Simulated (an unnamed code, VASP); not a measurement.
**Se in VASP and in the unnamed code**

Contents of INCAR:

```
ALGO = Normal
EDIFF = 1E-6
ENCUT = 520
ISIF = 2
ISMEAR = -1
LASPH = T
LCHARG = F
LREAL = F
LWAVE = F
NBANDS = 16
NELM = 80
PREC = Accurate
SIGMA = 0.03
```

Contents of KPOINTS:

```
k-points
0
Gamma
  8 8 6
```

Contents of POSCAR:

```
Se
1.0
    4.3551696776      0.0000000000      0.0000000000
   -2.1775848388      3.7716875786      0.0000000000
    0.0000000000      0.0000000000      5.0484390000
Se
3
Direct
    0.2170000000      0.0000000000      0.1666666667
    0.0000000000      0.2170000000      0.8333333333
    0.7830000000      0.7830000000      0.5000000000
```

Input for the unnamed code:

```yaml
crystal:
  lattice:
    - [4.3551696776, 0.0, 0.0]
    - [-2.1775848388, 3.7716875786, 0.0]
    - [0.0, 0.0, 5.048439]
  atoms:
    - { symbol: Se, position: [0.217, 0.0, 0.1666666667] }
    - { symbol: Se, position: [0.0, 0.217, 0.8333333333] }
    - { symbol: Se, position: [0.783, 0.783, 0.5] }
kpoints:
  mp_grid: { grid: [8, 8, 6] }
  band_path:
    path:
      - [0.0, 0.0, 0.0]
      - [0.5, 0.0, 0.0]
      - [0.3333333333, 0.3333333333, 0.0]
      - [0.0, 0.0, 0.0]
      - [0.0, 0.0, 0.5]
      - [0.5, 0.0, 0.5]
      - [0.3333333333, 0.3333333333, 0.5]
      - [0.0, 0.0, 0.5]
      - [0.5, 0.0, 0.5]
    npoints: 5
scf:
  occupations: { method: fermi_dirac, width: 0.03 }
hamiltonian:
  xc: lda
  pseudopotentials: { kind: all_electron, lapw: { basis_error: 0.0005 } }
output:
  forces: true
  stress: true
  eigenvalues: true
```

Change from the starting cell: zz strain of +2 %.

Alike in both runs: task single point; functional LDA; k mesh 8 × 8 × 6; occupations fermi-dirac, width 0.03 eV; no spin polarisation.

|  | VASP | unnamed code |
| --- | --- | --- |
| version | VASP 6.6.1 | unnamed code |
| potentials or method | VASP PAW LDA potentials, release 64 (Se), cutoff 520 eV | all-electron LAPW, scalar-relativistic |

|  | VASP | unnamed code | unnamed code less VASP |
| --- | --- | --- | --- |
| pressure (GPa) | -0.1 | -0.3 | -0.23 |
| traceless stress, the component that is largest in VASP (GPa) | 0.47 | 0.35 | -0.119 |
| rms of the force components (eV/Å) | 0.402 | 0.369 | -0.0330 |

LDA's correlation is that of Perdew and Zunger in VASP and of Perdew and Wang (1992) in the unnamed code. Atom by atom the forces differ by 0.033 eV/Å (rms over components). The unnamed code ran all-electron here, and VASP with PAW potentials.

Cost of the runs:

- unnamed code: 71 s of wall time on 1 thread of an Intel Xeon Platinum 8488C (Sapphire Rapids), started by `dft run input.yaml --threads 1 --pin off --max-ram 6144MiB --backend cpu --events-out ev --progress --plain --runs-dir out`.

Each time is that of a single run on a host shared with other jobs, which can slow it. A run may also have computed things that aren't shown. The unnamed code was a development build. These times show the scale of the cost.
